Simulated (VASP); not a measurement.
# MgF3 (R-3m) in VASP: single point with PBE

Aim: the single point of MgF3 with PBE.

All numbers are computed with VASP 6.6.1; they aren't measurements. Logs are shortened: lines on timing, memory, paths and dates and some standing lists are left out, and cuts for length are marked.

### Step 1. The cell of the first run

Symmetry: R-3m, No. 166, trigonal system. Conventional cell: a = 4.080 Å, b = 4.080 Å, c = 8.858 Å, α = 90.00°, β = 90.00°, γ = 120.00°. Within 2.6 Å of Mg (site symmetry -3m) lie 8 F at 1.97 to 2.55 Å. Within 3.2 Å of F (site symmetry -3m) lie 8 F at 2.41 to 2.46 Å and 6 Mg at 2.78 Å. Within 2.6 Å of F (site symmetry 3m) lie 4 Mg at 1.97 to 2.55 Å and 7 F at 2.41 to 2.55 Å.

The cell was generated, and may not be a known phase.

### Step 2. Single point, PBE, collinear spin

The input, INCAR:

```
PREC = Accurate ; ENCUT = 520
EDIFF = 1E-6 ; ISMEAR = 0
SIGMA = 0.1 ; LREAL = F
LASPH = T ; NELM = 150
ALGO = Normal ; ISIF = 2
LWAVE = F ; LCHARG = F
ISPIN = 2 ; MAGMOM = 0 0.37 0.37 0.37
LORBIT = 11 ; GGA = PE
NBANDS = 24
```

The input, KPOINTS:

```
Automatic mesh
0
Gamma
  12 12 12
```

The input, POSCAR:

```
MgF3
1.0
    2.0397531767      1.1776520456      2.9526658496
   -2.0397531767      1.1776520456      2.9526658496
    0.0000000000     -2.3553040913      2.9526658496
Mg F
1 3
Direct
    0.5000000000      0.5000000000      0.5000000000
    0.0000000000      0.0000000000      0.0000000000
    0.7220062589      0.7220062589      0.7220062589
    0.2779937411      0.2779937411      0.2779937411
```

Potentials or basis: VASP PAW PBE potentials, release 64 (Mg, F).

The run is started by

```console
cat potpaw_PBE.64/Mg/POTCAR potpaw_PBE.64/F/POTCAR > POTCAR
mpirun -np 1 vasp_std > vasp.out
```

OUTCAR:

```text
PREC = Accurate
   ENCUT = 520
   EDIFF = 1E-6
   ISMEAR = 0
   LREAL = F
   LASPH = T
   NELM = 150
   ISIF = 2
   ISPIN = 2
   LORBIT = 11
   GGA = PE

 ion  position               nearest neighbor table
   1  0.500  0.500  0.500-   3 1.97   4 1.97   4 2.55   3 2.55   4 2.55   4 2.55   3 2.55   3 2.55
                             2 2.78   2 2.78   2 2.78   2 2.78   2 2.78   2 2.78
   2  0.000  0.000  0.000-   1 2.78   1 2.78   1 2.78   1 2.78   1 2.78   1 2.78
   3  0.722  0.722  0.722-   1 1.97   1 2.55   1 2.55   1 2.55
   4  0.278  0.278  0.278-   1 1.97   1 2.55   1 2.55   1 2.55

  LATTYP: Found a trigonal (rhomboedric) cell.
 ALAT       =     3.7769952319
 COS(alpha) =     0.4166994864

  Lattice vectors:

 A1 = (   2.0397531767,   1.1776520456,   2.9526658496)
 A2 = (  -2.0397531767,   1.1776520456,   2.9526658496)
 A3 = (   0.0000000000,  -2.3553040913,   2.9526658496)

Analysis of symmetry for initial positions (statically):
=====================================================================
 Subroutine PRICEL returns:
 Original cell was already a primitive cell.

 Routine SETGRP: Setting up the symmetry group for a
 trigonal (rhombohedral) supercell.

 Subroutine GETGRP returns: Found 12 space group operations
 (whereof 12 operations were pure point group operations)
 out of a pool of 12 trial point group operations.

The static configuration has the point symmetry D_3d.

Analysis of symmetry for dynamics (positions and initial velocities):
=====================================================================
 Subroutine PRICEL returns:
 Original cell was already a primitive cell.

 Routine SETGRP: Setting up the symmetry group for a
 trigonal (rhombohedral) supercell.

 Subroutine GETGRP returns: Found 12 space group operations
 (whereof 12 operations were pure point group operations)
 out of a pool of 12 trial point group operations.

The dynamic configuration has the point symmetry D_3d.

Analysis of structural, dynamic, and magnetic symmetry:
=====================================================================
 Subroutine PRICEL returns:
 Original cell was already a primitive cell.

 Routine SETGRP: Setting up the symmetry group for a
 trigonal (rhombohedral) supercell.

 Subroutine GETGRP returns: Found 12 space group operations
 (whereof 12 operations were pure point group operations)
 out of a pool of 12 trial point group operations.

The overall configuration has the point symmetry D_3d.

 Subroutine INISYM returns: Found 12 space group operations
 (whereof 12 operations are pure point group operations),
 and found     1 'primitive' translations

----------------------------------------------------------------------------------------

                                     Primitive cell

  volume of cell :      42.5559

  direct lattice vectors                    reciprocal lattice vectors
     2.039753177  1.177652046  2.952665850     0.245127698  0.141524542  0.112892332
    -2.039753177  1.177652046  2.952665850    -0.245127698  0.141524542  0.112892332
     0.000000000 -2.355304091  2.952665850     0.000000000 -0.283049084  0.112892332

  length of vectors
     3.776995232  3.776995232  3.776995232     0.304731788  0.304731788  0.304731788

  position of ions in fractional coordinates (direct lattice)
     0.500000000  0.500000000  0.500000000
     0.000000000  0.000000000  0.000000000
     0.722006259  0.722006259  0.722006259
     0.277993741  0.277993741  0.277993741

  ion indices of the primitive-cell ions
   primitive index   ion index
                 1           1
                 2           2
                 3           3
                 4           4

----------------------------------------------------------------------------------------

 KPOINTS: Automatic mesh

Automatic generation of k-mesh.
 Grid dimensions read from file:
 generate k-points for:   12   12   12

 Generating k-lattice:

  Cartesian coordinates                     Fractional coordinates (reciprocal lattice)
     0.020427308  0.011793712  0.009407694     0.083333333 -0.000000000 -0.000000000
    -0.020427308  0.011793712  0.009407694    -0.000000000  0.083333333 -0.000000000
     0.000000000 -0.023587424  0.009407694    -0.000000000 -0.000000000  0.083333333

  Length of vectors
     0.025394316  0.025394316  0.025394316

  Shift w.r.t. Gamma in fractional coordinates (k-lattice)
     0.000000000  0.000000000  0.000000000

 Subroutine IBZKPT returns following result:
 ===========================================

 Found    189 irreducible k-points:

 Following reciprocal coordinates:
            Coordinates               Weight
  0.000000  0.000000  0.000000      1.000000
  0.083333 -0.000000  0.000000      6.000000
  0.166667 -0.000000  0.000000      6.000000
  0.250000 -0.000000  0.000000      6.000000
  0.333333  0.000000  0.000000      6.000000
  0.416667  0.000000  0.000000      6.000000
[... 16 lines left out ...]
  0.500000  0.166667  0.000000     12.000000
 -0.416667  0.166667 -0.000000     12.000000
 [... further k-points ...]
   k-points           NKPTS =    189   k-points in BZ     NKDIM =    189   number of bands    NBANDS=     24
   number of dos      NEDOS =    301   number of ions     NIONS =      4
   total plane-waves  NPLWV =  21952
   dimension x,y,z NGX =    28 NGY =   28 NGZ =   28
   dimension x,y,z NGXF=    56 NGYF=   56 NGZF=   56
   ions per type =               1   3
   NGX,Y,Z   is equivalent  to a cutoff of  12.32, 12.32, 12.32 a.u.
   NGXF,Y,Z  is equivalent  to a cutoff of  24.65, 24.65, 24.65 a.u.
 SYSTEM =  unknown system
   PREC   = accura    normal or accurate (medium, high low for compatibility)
   ISTART =      0    job   : 0-new  1-cont  2-samecut
   ICHARG =      2    charge: 1-file 2-atom 10-const
   ISPIN  =      2    spin polarized calculation?
   LNONCOLLINEAR =      F non collinear calculations
   LSORBIT =      F    spin-orbit coupling
   LASPH  =      T    aspherical Exc in radial PAW
   ENCUT  =  520.0 eV  38.22 Ry    6.18 a.u.   7.02  7.02  7.02*2*pi/ulx,y,z
   NELM   =    150;   NELMIN=  2; NELMDL= -5     # of ELM steps
   EDIFF  = 0.1E-05   stopping-criterion for ELM
   LREAL  =      F    real-space projection
   EDIFFG = 0.1E-04   stopping-criterion for IOM
   NSW    =      0    number of steps for IOM
   IBRION =     -1    ionic relax: 0-MD 1-quasi-New 2-CG
   NFREE  =      0    steps in history (QN), initial steepest desc. (CG)
   ISIF   =      2    stress and relaxation
   ISYM   =      2    0-nonsym 1-usesym 2-fastsym
   POTIM  = 0.5000    time-step for ionic-motion
   TEBEG  =    0.0;   TEEND  =   0.0 temperature during run
   PSTRESS=    0.0 pullay stress
   NELECT =      23.0000    total number of electrons
   NUPDOWN=      -1.0000    fix difference up-down
   EMIN   =  10.00;   EMAX   =-10.00  energy-range for DOS
   EFERMI =   0.00;   METHOD = LEGACY
   ISMEAR =     0;   SIGMA  =   0.10  broadening in eV -4-tet -1-fermi 0-gaus
   EFERMI_NEDOS =   21; number of points for ismear=-14 and -15
   IALGO  =     38    algorithm
   IMIX   =      4    mixing-type and parameters
     AMIX     =   0.40;   BMIX     =  1.00
     AMIX_MAG =   1.60;   BMIX_MAG =  1.00
  volume/ion in A,a.u.               =      10.64        71.80
  Fermi-wavevector in a.u.,A,eV,Ry     =   1.333513  2.519975 24.194669  1.778258
  Thomas-Fermi vector in A             =   2.462366
   LORBIT       =     11    0 simple, 1 ext, 2 COOP (PROOUT), +10 PAW based schemes
   GGA     = PE    functional components
   LHFCALC =     F    Hartree Fock is set to
   AEXX    =    0.0000 exact exchange contribution
   IVDW    =     0    specifies the selected vdW correction
   LEPSILON=     F    determine dielectric tensor
   LRPA    =     F    only Hartree local field effects (RPA)
 spin polarized calculation
 Gauss-broadening in eV      SIGMA  =   0.10
  energy-cutoff  :      520.00
  volume of cell :       42.56
 maximum number of plane-waves:      1167
   NGX = 15   NGY = 15   NGZ = 15

 number of electron      22.9999986 magnetization       1.0000028

 Free energy of the ion-electron system (eV)
  ---------------------------------------------------
  ext. energy  EPLUGINS =         0.00000000
  ---------------------------------------------------
  free energy    TOTEN  =       -15.26515929 eV

  energy without entropy =      -15.25042149  energy(sigma->0) =      -15.25779039

 E-fermi :  -0.3780     XC(G=0): -10.0354

 val. band max:       -0.3784801041   @ k =  -0.4167   0.1667   0.1667
 cond. band min:      -0.3762119221   @ k =  -0.4167   0.1667  -0.0000
 fundamental gap:      0.0022681821
 Fermi energy:        -0.3780446022

 spin component 1

 k-point     1 :       0.0000    0.0000    0.0000
  band No.  band energies     occupation
      1     -22.3039      1.00000
      2     -20.6993      1.00000
      3     -20.4655      1.00000
      4      -3.3463      1.00000
      5      -3.3463      1.00000
      6      -3.2762      1.00000
[... 613 lines left out ...]
     22      22.3992      0.00000
     23      22.8605      0.00000

 [... further k-points ...]

 spin component 2

 k-point     1 :       0.0000    0.0000    0.0000
  band No.  band energies     occupation
      1     -21.7590      1.00000
      2     -20.2968      1.00000
      3     -19.6262      1.00000
      4      -2.8539      1.00000
      5      -2.8539      1.00000
      6      -2.7598      1.00000
[... 613 lines left out ...]
     22      22.4830      0.00000
     23      22.9276      0.00000

 [... further k-points ...]

 [bands above 23 left out]

------------------------ aborting loop because EDIFF is reached ----------------------------------------

  FORCE on cell =-STRESS in cart. coord.  units (eV):
  Direction    XX          YY          ZZ          XY          YZ          ZX
  --------------------------------------------------------------------------------------
  -------------------------------------------------------------------------------------
  Total       -0.1613425     -0.1613425     -0.1818855      0.0000000      0.0000000      0.0000000
  in kB       -6.0743404     -6.0743404     -6.8477577      0.0000000      0.0000000      0.0000000
  external PRESSURE =      -6.3321462 kB  Pullay stress =       0.0000000 kB

 VOLUME and BASIS-vectors are now :
 -----------------------------------------------------------------------------
  energy-cutoff  :      520.00
  volume of cell :       42.56
      direct lattice vectors                 reciprocal lattice vectors
     2.039753177  1.177652046  2.952665850     0.245127698  0.141524542  0.112892332
    -2.039753177  1.177652046  2.952665850    -0.245127698  0.141524542  0.112892332
     0.000000000 -2.355304091  2.952665850     0.000000000 -0.283049084  0.112892332

 POSITION                                       TOTAL-FORCE (eV/Angst)
 -----------------------------------------------------------------------------------
      0.00000     -0.00000      4.42900         0.000000      0.000000     -0.000000
      0.00000      0.00000      0.00000         0.000000      0.000000     -0.000000
      0.00000     -0.00000      6.39553         0.000000      0.000000     -0.004330
      0.00000     -0.00000      2.46247         0.000000     -0.000000      0.004330
 -----------------------------------------------------------------------------------
    total drift:                               -0.000000     -0.000000      0.000000

  FREE ENERGIE OF THE ION-ELECTRON SYSTEM (eV)
  ---------------------------------------------------
  free  energy   TOTEN  =       -15.2651592932 eV

  energy  without entropy=      -15.2504214861  energy(sigma->0) =      -15.25779039

 total charge

# of ion       s       p       d       tot
------------------------------------------
    1        0.090   0.091   0.039   0.220
    2        1.757   4.174   0.000   5.931
    3        1.745   4.310   0.000   6.055
    4        1.745   4.310   0.000   6.055
--------------------------------------------------
tot          5.337  12.886   0.039  18.262

 magnetization (x)

# of ion       s       p       d       tot
------------------------------------------
    1       -0.002  -0.002  -0.001  -0.005
    2        0.002   0.513   0.000   0.515
    3        0.001   0.209   0.000   0.209
    4        0.001   0.209   0.000   0.209
--------------------------------------------------
tot          0.002   0.928  -0.001   0.929
```

Wall time 4.8 min (1 thread of Intel Xeon Platinum 8375C at 2.90GHz (Ice Lake), shared host); peak memory 0.37 GiB.

Results:

```yaml
Free_energy: -15.2652 eV
Pressure: -0.6 GPa
Largest_force: 0.004 eV/Å
Band_gap_on_the_k_mesh: zero (filled and empty bands overlap)
Net_moment: 1.00 μB per cell
Site_moments: Mg -0.01; F +0.52, +0.21 (each value once) μB
Valence_electrons_inside_the_program's_atomic_spheres: Mg 0.22; F 5.93, 6.05 (each value once)
```

Forces in eV/Å, atoms in the order of the input:
```
Mg   0.000  0.000  0.000
F    0.000  0.000  0.000
F    0.000  0.000 -0.004
F    0.000  0.000  0.004
```

Stress tensor (GPa, compression positive):
```
-0.61  0.00  0.00
 0.00 -0.61  0.00
 0.00  0.00 -0.68
```

Levels at points of the mesh, in eV from the Fermi level:
Spin up:
```tsv
k point	band 8	band 9	band 10	band 11	band 12	band 13	band 14	band 15	band 16	band 17
(0.00, 0.00, 0.00)	-2.55	-2.31	-1.44	-0.65	-0.65	5.52	12.77	12.77	15.50	15.50
(0.50, 0.00, 0.00)	-2.34	-1.50	-1.31	-1.08	-0.70	8.49	10.48	11.64	16.46	17.67
(0.50, 0.50, 0.00)	-1.76	-1.13	-1.11	-0.90	-0.78	8.86	10.81	13.53	14.45	16.39
(0.50, 0.50, 0.50)	-2.76	-2.16	-0.71	-0.49	-0.49	9.32	13.04	13.06	13.06	16.62
```
Spin down:
```tsv
k point	band 7	band 8	band 9	band 10	band 11	band 12	band 13	band 14	band 15	band 16
(0.00, 0.00, 0.00)	-2.09	-2.06	-2.06	-1.06	0.12	0.12	5.60	12.86	12.86	15.51
(0.50, 0.00, 0.00)	-2.43	-1.99	-1.03	-0.61	-0.09	-0.05	8.66	10.62	11.66	16.50
(0.50, 0.50, 0.00)	-1.50	-1.43	-0.66	-0.64	-0.19	0.15	8.92	10.94	13.71	14.54
(0.50, 0.50, 0.50)	-2.34	-2.34	-1.98	-0.32	0.39	0.39	9.40	13.14	13.14	13.15
```
